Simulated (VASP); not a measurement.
Runs of VASP 6.6.1 on AlCo (WC type). The structure is that of space group P-6m2 (No. 187), or close to it. The cells are those of the table. 

```csv
task,cell,cutoff (eV),gap on the mesh (eV),pressure (GPa)
single point,"a = 2.200, b = 2.200, c = 3.206 Å, angles 90.0, 90.0, 120.0°, 2 atoms",520,none,341.9
single point,"a = 2.415, b = 2.415, c = 3.485 Å, angles 90.0, 90.0, 120.0°, 2 atoms",520,none,(b)
relaxation of shape and atoms at fixed volume,"relaxed from a = 2.447, b = 2.447, c = 3.394 Å, angles 90.0, 90.0, 120.0°, 2 atoms",600,none,105.5
single point,"a = 2.317, b = 2.317, c = 3.365 Å, angles 90.0, 90.0, 120.0°, 2 atoms",520,none,184.8
single point,"a = 2.509, b = 2.509, c = 3.588 Å, angles 90.0, 90.0, 120.0°, 2 atoms",520,none,57.1
single point,"a = 2.599, b = 2.599, c = 3.678 Å, angles 90.0, 90.0, 120.0°, 2 atoms",520,none,(a)
```

Alike in all rows: level PBE; potentials or basis VASP PAW PBE potentials, release 64 (Co, Al); no spin polarisation; k mesh 15 × 15 × 14; smearing fermi-dirac 0.1 eV.

**Question.** Estimate the missing entries.

**Answer.** (a) 26.5; (b) 105.6.

Caveats: the run has no spin polarisation; the cell stands under pressure (at least some runs).

A gap of «none» marks levels without a gap at the run's occupations.

Wall times with 2 atoms in the input: PBE single point (5 runs), 15 to 60 s each; PBE cell relaxation, 80 s. They ran on one MPI rank of Intel Xeon 6455B. Launch command: `mpirun -np 1 vasp_std > vasp.out`. Each time covers all that its run computed. The hosts were shared with other jobs, which can slow a run.
